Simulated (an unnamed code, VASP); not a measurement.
**Ta5Ru in VASP and in the unnamed code**

```
Ta Ru
1.0
     3.23966    0.00000    0.00000
     0.00000    3.23966    0.00000
     0.00000    0.00000    9.97194
Ta Ru
5 1
Direct
  0.00000 0.00000 0.16987
  0.50000 0.50000 0.34131
  0.50000 0.50000 0.65869
  0.00000 0.00000 0.83013
  0.50000 0.50000 0.00000
  0.00000 0.00000 0.50000
```

Alike in both runs: task single point; functional PBE; k mesh 6 × 6 × 2; occupations gaussian, width 0.1 eV; collinear spin.

```csv
,VASP,unnamed code
version,VASP 6.6.1,unnamed code
potentials or method,"VASP PAW PBE potentials, release 64 (Ta_pv, Ru_pv)","scalar-relativistic, plane waves, PAW"
plane-wave cutoff (eV),520,420
valence electrons in the cell,69,81
```

VASP gave:

```
gap on the k mesh at the Fermi level (eV)                     : none
pressure (GPa)                                                : 0.6
traceless stress, the component that is largest in VASP (GPa) : -0.56
rms of the force components (eV/Å)                            : 0.017
net moment per atom (μB)                                      : 0.00
```

Which values does the unnamed code return?

gap on the k mesh at the Fermi level (eV): none; pressure (GPa): 0.5; traceless stress, the component that is largest in VASP (GPa): -0.56; rms of the force components (eV/Å): 0.018; net moment per atom (μB): 0.00.

Atom by atom the forces differ by 0.002 eV/Å (rms over components). A gap of «none» marks a metal or a gap that the smearing closes. VASP's potentials hold 69 valence electrons a cell and the unnamed code's 81, so a difference there can come from the potentials and not from the codes. The unnamed code's warnings: seeded moment not kept.

Neither program's run includes spin-orbit coupling.

Cost of the runs:

|  | VASP | unnamed code |
| --- | --- | --- |
| wall time | not given | 7.2 s |
| run on | 1 core | 4 threads |
| processor | Intel Xeon Platinum 8488C (Sapphire Rapids) | Intel Xeon Platinum 8259CL (Skylake/Cascade Lake) |
| launch command | `mpirun -np 1 vasp_std > vasp.out` | `dft run input.yaml --threads 4 --pin off --max-ram 8192MiB --backend cpu --events-out ev --progress --plain --runs-dir out` |

Each time is that of a single run on a host shared with other jobs, which can slow it. A time includes anything else that the run computed. The unnamed code was a development build. These times show the scale of the cost.
